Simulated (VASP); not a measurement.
# AlBiS3 (R3c) in VASP: single point with PBE

Aim: the single point of AlBiS3 with PBE.

All numbers are computed with VASP 6.6.1; they aren't measurements. Logs are shortened: lines on timing, memory, paths and dates and some standing lists are left out, and cuts for length are marked.

## 1. The cell of the first run

It takes space group R3c (No. 161, trigonal). Conventional cell: a = 6.267 Å, b = 6.267 Å, c = 15.614 Å, α = 90.00°, β = 90.00°, γ = 120.00°. Bi (site symmetry 3) has 9 S at 2.63 to 3.37 Å and 1 Al at 3.47 Å within 3.5 Å. Within 2.9 Å of S (site symmetry 1) lie 2 Al at 2.16 to 2.33 Å and 1 Bi at 2.63 Å. Within 2.9 Å of Al (site symmetry 3) lie 6 S at 2.16 to 2.33 Å.

## 2. Single point, PBE

File INCAR:

```
SYSTEM = AlBiS3
PREC = Accurate
ENCUT = 520
EDIFF = 1E-7
ISMEAR = -1
SIGMA = 0.1
LREAL = .False.
LASPH = .True.
NELM = 60
ALGO = Normal
ISIF = 2
LWAVE = .False.
LCHARG = .False.
GGA = PE
NBANDS = 47
```

File KPOINTS:

```
Automatic mesh
0
Gamma
  7 7 7
  0 0 0
```

File POSCAR:

```
AlBiS3
1.0
    3.1333140000      5.4270530000      0.0000000000
   -3.1333140000      5.4270530000      0.0000000000
    0.0000000000     -3.6180350000      5.2045860000
Bi S Al
2 6 2
Direct
    0.0000000000      0.0000000000      0.0000000000
    0.5000000000      0.5000000000      0.5000000000
    0.4907000000      0.4354000000      0.8743000000
    0.9482000000      0.4907000000      0.8743000000
    0.4354000000      0.9482000000      0.8743000000
    0.4482000000      0.9354000000      0.3743000000
    0.9354000000      0.9907000000      0.3743000000
    0.9907000000      0.4482000000      0.3743000000
    0.2222000000      0.2222000000      0.6666000000
    0.7222000000      0.7222000000      0.1666000000
```

Potentials or basis: VASP PAW PBE potentials, release 64 (Bi_d, S, Al).

Launch:

```
$ cat potpaw_PBE.64/Bi_d/POTCAR potpaw_PBE.64/S/POTCAR potpaw_PBE.64/Al/POTCAR > POTCAR
$ mpirun -np 1 vasp_std > vasp.out
```

OUTCAR:

```text
SYSTEM = AlBiS3
   PREC = Accurate
   ENCUT = 520
   EDIFF = 1E-7
   ISMEAR = -1
   LREAL = .False.
   LASPH = .True.
   NELM = 60
   ISIF = 2
   GGA = PE

 ion  position               nearest neighbor table
   1  0.000  0.000  0.000-   7 2.63   8 2.63   6 2.63   4 3.03   5 3.03   3 3.03   9 3.47
   2  0.500  0.500  0.500-   3 2.63   4 2.63   5 2.63   8 3.03   6 3.03   7 3.03  10 3.47
   3  0.491  0.435  0.874-   9 2.16  10 2.33   2 2.63   1 3.03
   4  0.948  0.491  0.874-   9 2.16  10 2.33   2 2.63   1 3.03
   5  0.435  0.948  0.874-   9 2.16  10 2.33   2 2.63   1 3.03
   6  0.448  0.935  0.374-  10 2.16   9 2.33   1 2.63   2 3.03
   7  0.935  0.991  0.374-  10 2.16   9 2.33   1 2.63   2 3.03
   8  0.991  0.448  0.374-  10 2.16   9 2.33   1 2.63   2 3.03
   9  0.222  0.222  0.667-   3 2.16   5 2.16   4 2.16   7 2.33   8 2.33   6 2.33   1 3.47
  10  0.722  0.722  0.167-   7 2.16   6 2.16   8 2.16   3 2.33   4 2.33   5 2.33   2 3.47

  LATTYP: Found a trigonal (rhomboedric) cell.
 ALAT       =     6.3386053812
 COS(alpha) =     0.5112909246

  Lattice vectors:

 A1 = (   3.1333140000,   1.8090180000,   5.2045860000)
 A2 = (  -3.1333140000,   1.8090180000,   5.2045860000)
 A3 = (   0.0000000000,  -3.6180350000,   5.2045860000)

Analysis of symmetry for initial positions (statically):
=====================================================================
 Subroutine PRICEL returns:
 Original cell was already a primitive cell.

 Routine SETGRP: Setting up the symmetry group for a
 trigonal (rhombohedral) supercell.

 Subroutine GETGRP returns: Found  6 space group operations
 (whereof  3 operations were pure point group operations)
 out of a pool of 12 trial point group operations.

The static configuration has the point symmetry C_3 .
 The point group associated with its full space group is C_3v.

Analysis of symmetry for dynamics (positions and initial velocities):
=====================================================================
 Subroutine PRICEL returns:
 Original cell was already a primitive cell.

 Routine SETGRP: Setting up the symmetry group for a
 trigonal (rhombohedral) supercell.

 Subroutine GETGRP returns: Found  6 space group operations
 (whereof  3 operations were pure point group operations)
 out of a pool of 12 trial point group operations.

The dynamic configuration has the point symmetry C_3 .
 The point group associated with its full space group is C_3v.

 Subroutine INISYM returns: Found  6 space group operations
 (whereof  3 operations are pure point group operations),
 and found     1 'primitive' translations

----------------------------------------------------------------------------------------

[... 115 lines left out ...]
   ISYM   =      2    0-nonsym 1-usesym 2-fastsym
   POTIM  = 0.5000    time-step for ionic-motion
   TEBEG  =    0.0;   TEEND  =   0.0 temperature during run
   PSTRESS=    0.0 pullay stress
   NELECT =      72.0000    total number of electrons
   NUPDOWN=      -1.0000    fix difference up-down
   EMIN   =  10.00;   EMAX   =-10.00  energy-range for DOS
   EFERMI =   0.00;   METHOD = LEGACY
   ISMEAR =    -1;   SIGMA  =   0.10  broadening in eV -4-tet -1-fermi 0-gaus
   EFERMI_NEDOS =   21; number of points for ismear=-14 and -15
   IALGO  =     38    algorithm
   IMIX   =      4    mixing-type and parameters
     AMIX     =   0.40;   BMIX     =  1.00
     AMIX_MAG =   1.60;   BMIX_MAG =  1.00
  volume/ion in A,a.u.               =      17.70       119.45
  Fermi-wavevector in a.u.,A,eV,Ry     =   1.212991  2.292221 20.018896  1.471347
  Thomas-Fermi vector in A             =   2.348457
   LORBIT       =      0    0 simple, 1 ext, 2 COOP (PROOUT), +10 PAW based schemes
   GGA     = PE    functional components
   LHFCALC =     F    Hartree Fock is set to
   AEXX    =    0.0000 exact exchange contribution
   IVDW    =     0    specifies the selected vdW correction
   LEPSILON=     F    determine dielectric tensor
   LRPA    =     F    only Hartree local field effects (RPA)
 non-spin polarized calculation
  energy-cutoff  :      520.00
  volume of cell :      177.00
 maximum number of plane-waves:      4783
   NGX = 23   NGY = 23   NGZ = 23

 number of electron      72.0000009 magnetization

 Free energy of the ion-electron system (eV)
  ---------------------------------------------------
  ext. energy  EPLUGINS =         0.00000000
  ---------------------------------------------------
  free energy    TOTEN  =       -42.76441536 eV

  energy without entropy =      -42.75811629  energy(sigma->0) =      -42.76126583

 E-fermi :   8.6785     XC(G=0): -10.7212

 val. band max:        8.3751136879   @ k =   0.1429   0.1429   0.0000
 cond. band min:       8.9255930613   @ k =   0.0000   0.0000   0.4286
 fundamental gap:      0.5504793733
 Fermi energy:         8.6785119708

 k-point     1 :       0.0000    0.0000    0.0000
  band No.  band energies     occupation
      1     -15.1567      2.00000
      2     -15.1567      2.00000
      3     -15.1413      2.00000
      4     -15.1413      2.00000
      5     -15.1364      2.00000
      6     -15.1364      2.00000
[... 1189 lines left out ...]
     46      13.8452      0.00000
     47      14.3022      0.00000

 [... further k-points ...]
[... 5 lines left out ...]
  --------------------------------------------------------------------------------------
  -------------------------------------------------------------------------------------
  Total       24.0587895     24.0587359     23.6998963      0.0000000      0.0000015      0.0000000
  in kB      217.7710717    217.7705866    214.5225059      0.0000000      0.0000137      0.0000000
  external PRESSURE =     216.6880548 kB  Pullay stress =       0.0000000 kB

 VOLUME and BASIS-vectors are now :
 -----------------------------------------------------------------------------
  energy-cutoff  :      520.00
  volume of cell :      177.00
      direct lattice vectors                 reciprocal lattice vectors
     3.133314000  5.427053000  0.000000000     0.159575453  0.092131033  0.064046074
    -3.133314000  5.427053000  0.000000000    -0.159575453  0.092131033  0.064046074
     0.000000000 -3.618035000  5.204586000     0.000000000  0.000000000  0.192138241

 POSITION                                       TOTAL-FORCE (eV/Angst)
 -----------------------------------------------------------------------------------
      0.00000      0.00000      0.00000         0.000000     -0.000000     -0.598727
      0.00000      3.61804      2.60229         0.000000     -0.000000     -0.598727
      0.17327      1.86275      4.55037         0.672070      0.592595      0.568411
      1.43349      4.64574      4.55037        -0.849238      0.285731      0.568411
     -1.60676      4.34562      4.55037         0.177168     -0.878326      0.568411
     -1.52655      6.15464      1.94808        -0.177168     -0.878326      0.568411
     -0.17327      9.09882      1.94808        -0.672070      0.592595      0.568411
      1.69982      6.45476      1.94808         0.849238      0.285731      0.568411
      0.00000      0.00000      3.46938         0.000000     -0.000000     -1.106505
      0.00000      7.23607      0.86708         0.000000     -0.000000     -1.106505
 -----------------------------------------------------------------------------------
    total drift:                               -0.000000      0.000036     -0.000908

  FREE ENERGIE OF THE ION-ELECTRON SYSTEM (eV)
  ---------------------------------------------------
  free  energy   TOTEN  =       -42.7644153591 eV

  energy  without entropy=      -42.7581162910  energy(sigma->0) =      -42.76126583
```

Wall time 9.9 min (1 thread of Intel Xeon Platinum 8259CL at 2.50GHz (Skylake/Cascade Lake), shared host); peak memory 0.5 GiB.

Results:

| Property | Result |
| --- | --- |
| Free energy | -42.7644 eV |
| Pressure | 21.7 GPa |
| Largest force | 1.107 eV/Å |
| Band gap on the k mesh | 0.55 eV (least direct gap 1.26 eV) |

Forces in eV/Å, atoms in the order of the input:
```
Bi   0.000  0.000 -0.599
Bi   0.000  0.000 -0.599
S    0.672  0.593  0.568
S   -0.849  0.286  0.568
S    0.177 -0.878  0.568
S   -0.177 -0.878  0.568
S   -0.672  0.593  0.568
S    0.849  0.286  0.568
Al   0.000  0.000 -1.107
Al   0.000  0.000 -1.107
```

Caveat: the cell stands under pressure; spin-orbit coupling is left out, which moves the levels of the heavy elements; forces of over 1 eV/Å act on the atoms, so gaps and moduli don't describe the material at rest.
